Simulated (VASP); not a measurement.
Here is a VASP 6.6.1 calculation.

File INCAR:

```
ALGO = Normal
EDIFF = 1E-6
ENCUT = 600
GGA = PE
GGA_COMPAT = F
ISIF = 2
ISMEAR = 0
LASPH = T
LCHARG = T
LELF = T
LREAL = F
LVHAR = T
LWAVE = F
NBANDS = 20
NELM = 120
PREC = Accurate
SIGMA = 0.1
```

File KPOINTS:

```
k-points
0
Gamma
  4 4 4
```

POSCAR

```
Mg7Te
1.0
   -3.6244175341      3.6244175341      3.6244175341
    3.6244175341     -3.6244175341      3.6244175341
    3.6244175341      3.6244175341     -3.6244175341
Mg Te
7 1
Direct
    0.0000000000      0.5000000000      0.0000000000
    0.5000000000      0.5000000000      0.0000000000
    0.5000000000      0.0000000000      0.0000000000
    0.5000000000      0.0000000000      0.5000000000
    0.5000000000      0.5000000000      0.5000000000
    0.0000000000      0.5000000000      0.5000000000
    0.0000000000      0.0000000000      0.5000000000
    0.0000000000      0.0000000000      0.0000000000
```

Potentials or basis: VASP PAW PBE potentials, release 64 (Mg, Te).

Command:

```sh
$ cat potpaw_PBE.64/Mg/POTCAR potpaw_PBE.64/Te/POTCAR > POTCAR
$ mpirun -np 1 vasp_std > vasp.out
```

Predict the pressure.

0.2 GPa.

What does it give for the band gap on the k mesh?

Zero (bands 10 and 11 overlap by 1.71 eV).

Caveat: spin-orbit coupling is left out, which moves the levels of the heavy elements.

Timing: the PBE single point behind this (8 atoms in its input) needed 52 s of wall time on one MPI rank of Intel Xeon (Emerald Rapids). The host was shared with other jobs, which can slow a run.
